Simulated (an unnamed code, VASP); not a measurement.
One calculation of La, two programs

File POSCAR:

```
La
1.0
    3.7871652420      0.0000000000      0.0000000000
   -1.8935826210      3.2797813079      0.0000000000
    0.0000000000      0.0000000000     12.0620946415
La
4
Direct
    1.0000000000      0.0000000000      0.0000000000
    1.0000000000      0.0000000000      0.5000000000
    0.3333333333      0.6666666667      0.7500000000
    0.6666666667      0.3333333333      0.2500000000
```

The input INCAR.step1:

```
SYSTEM = La
ALGO = Normal
EDIFF = 1E-4
ENCUT = 520
GGA = PE
ISMEAR = 0
LASPH = .True.
LCHARG = .False.
LREAL = .False.
LWAVE = .True.
NBANDS = 30
NELM = 80
PREC = Accurate
SIGMA = 0.2
```

The input INCAR.step2:

```
SYSTEM = La
ALGO = Normal
EDIFF = 1E-6
ENCUT = 520
ISIF = 2
ISMEAR = 0
ISTART = 1
LASPH = .True.
LCHARG = .True.
LELF = .True.
LMIXTAU = .True.
LREAL = .False.
LVHAR = .True.
LWAVE = .False.
METAGGA = R2SCAN
NBANDS = 30
NELM = 80
PREC = Accurate
SIGMA = 0.2
```

The input KPOINTS:

```
k-points
0
Gamma
  10 10 3
  0 0 0
```

Input for the unnamed code:

```yaml
crystal:
  lattice:
    - [3.787165242, 0.0, 0.0]
    - [-1.893582621, 3.2797813079, 0.0]
    - [0.0, 0.0, 12.0620946415]
  atoms:
    - { symbol: La, position: [1.0, 0.0, 0.0] }
    - { symbol: La, position: [1.0, 0.0, 0.5] }
    - { symbol: La, position: [0.3333333333, 0.6666666667, 0.75] }
    - { symbol: La, position: [0.6666666667, 0.3333333333, 0.25] }
hamiltonian:
  xc: r2scan
  pseudopotentials:
    kind: paw
    paw:
      La: "pseudopotentials/La.paw"
basis:
  ecutwfc: 500
  fft_grid_basis: typed
kpoints:
  mp_grid: { grid: [10, 10, 3], shift: [0, 0, 0] }
magnetization:
  spin_polarized: false
scf:
  occupations: { method: gaussian, width: 0.2 }
  lower_state_search: "off"
output:
  stress: true
```

Alike in both runs: task single point; functional r2SCAN; k mesh 10 × 10 × 3; occupations gaussian, width 0.2 eV; no spin polarisation.

|  | VASP | unnamed code |
| --- | --- | --- |
| version | VASP 6.6.1 | unnamed code |
| potentials or method | VASP PAW PBE potentials, release 64 (La) | plane waves (500 eV) with PAW, scalar-relativistic |
| plane-wave cutoff (eV) | 520 | 500 |
| valence electrons in the cell | 44 | 44 |

|  | VASP | unnamed code | unnamed code less VASP |
| --- | --- | --- | --- |
| pressure (GPa) | 0.0 | 0.0 | -0.06 |

VASP's potentials were made for PBE, not for r2SCAN.

Spin-orbit coupling is off throughout.

Time and hardware:

- unnamed code: 6.9 s of wall time on 2 threads of an Intel Xeon Platinum 8488C (Sapphire Rapids), started by `dft run input.yaml --threads 2 --pin off --max-ram 5120MiB --backend cpu --events-out ev --progress --plain --runs-dir out`.

Each run was timed once on a shared host, so it is rough. A time includes anything else that the run computed. The unnamed code was a development build.
